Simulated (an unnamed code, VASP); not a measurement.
One calculation of Mo, two programs

INCAR

```
  PREC = Accurate
  ENCUT = 520
  EDIFF = 1E-6
  ISMEAR = 1
  SIGMA = 0.1
  LREAL = F
  LASPH = T
  NELM = 60
  ALGO = Normal
  ISIF = 2
  LWAVE = F
  LCHARG = T
  LDIPOL = T
  IDIPOL = 3
  DIPOL = 0.5 0.5 0.500
  GGA = PS
  LELF = T
  LVHAR = T
  LVACPOTAV = T
  NBANDS = 58
```

The input KPOINTS:

```
Automatic mesh
0
Gamma
  15 15 1
```

File POSCAR:

```
Mo
1.0
    3.1294554230      0.0000000000      0.0000000000
    1.5647277120      2.2128591510      0.0000000000
    0.0000000000      0.0000000000     37.2771549080
Mo
7
Direct
    0.0000000000      0.0000000000      0.3219129794
    0.5000000000      1.0000000000      0.3812753196
    0.0000000000      0.0000000000      0.4406376598
    0.5000000000      1.0000000000      0.5000000000
    0.0000000000      0.0000000000      0.5593623402
    0.5000000000      1.0000000000      0.6187246804
    0.0000000000      0.0000000000      0.6780870206
```

Input for the unnamed code:

```yaml
crystal:
  lattice:
    - [3.129455423, 0.0, 0.0]
    - [1.564727712, 2.212859151, 0.0]
    - [0.0, 0.0, 37.277154908]
  atoms:
    - { symbol: Mo, position: [0.0, 0.0, 0.3219129794] }
    - { symbol: Mo, position: [0.5, 1.0, 0.3812753196] }
    - { symbol: Mo, position: [0.0, 0.0, 0.4406376598] }
    - { symbol: Mo, position: [0.5, 1.0, 0.5] }
    - { symbol: Mo, position: [0.0, 0.0, 0.5593623402] }
    - { symbol: Mo, position: [0.5, 1.0, 0.6187246804] }
    - { symbol: Mo, position: [0.0, 0.0, 0.6780870206] }
kpoints:
  mp_grid: { grid: [15, 15, 1] }
scf:
  occupations: { method: cold, width: 0.1 }
hamiltonian:
  xc: pbesol
  pseudopotentials: { kind: paw }
output:
  forces: true
  stress: false
  populations: false
efield:
  axis: 3
  dipole_correction: true
```

Alike in both runs: task single point; functional PBEsol; k mesh 15 × 15 × 1; no spin polarisation.

|  | VASP | unnamed code |
| --- | --- | --- |
| version | VASP 6.6.1 | unnamed code |
| potentials or method | VASP PAW PBE potentials, release 64 (Mo_sv) | plane-wave PAW, scalar-relativistic |
| plane-wave cutoff (eV) | 520 | 420 |
| occupations | methfessel-paxton of order 1, width 0.1 eV | cold, width 0.1 eV |
| valence electrons in the cell | 98 | 98 |

The unnamed code gave:

```
rms of the force components (eV/Å)         : 0.292
work function, face that differs most (eV) : 4.79
```

Task: Estimate VASP's values.

Result: rms of the force components (eV/Å): 0.288; work function, face that differs most (eV): 4.79.

VASP's potentials were made for PBE, not for PBEsol. Atom by atom the forces differ by 0.006 eV/Å (rms over components).

Run times:

|  | unnamed code | VASP |
| --- | --- | --- |
| wall time | 35 s | not given |
| run on | 2 threads | 1 core |
| processor | Intel Xeon at 2.3 GHz | virtual AMD Turin |
| launch command | `dft run input.yaml --threads 2 --pin off --max-ram 4096MiB --backend cpu --events-out ev --progress --plain --runs-dir out` | `mpirun -np 1 vasp_std > vasp.out` |

Each time is that of a single run on a shared host, so it is rough. A time includes anything else that the run computed. The unnamed code was a development build.
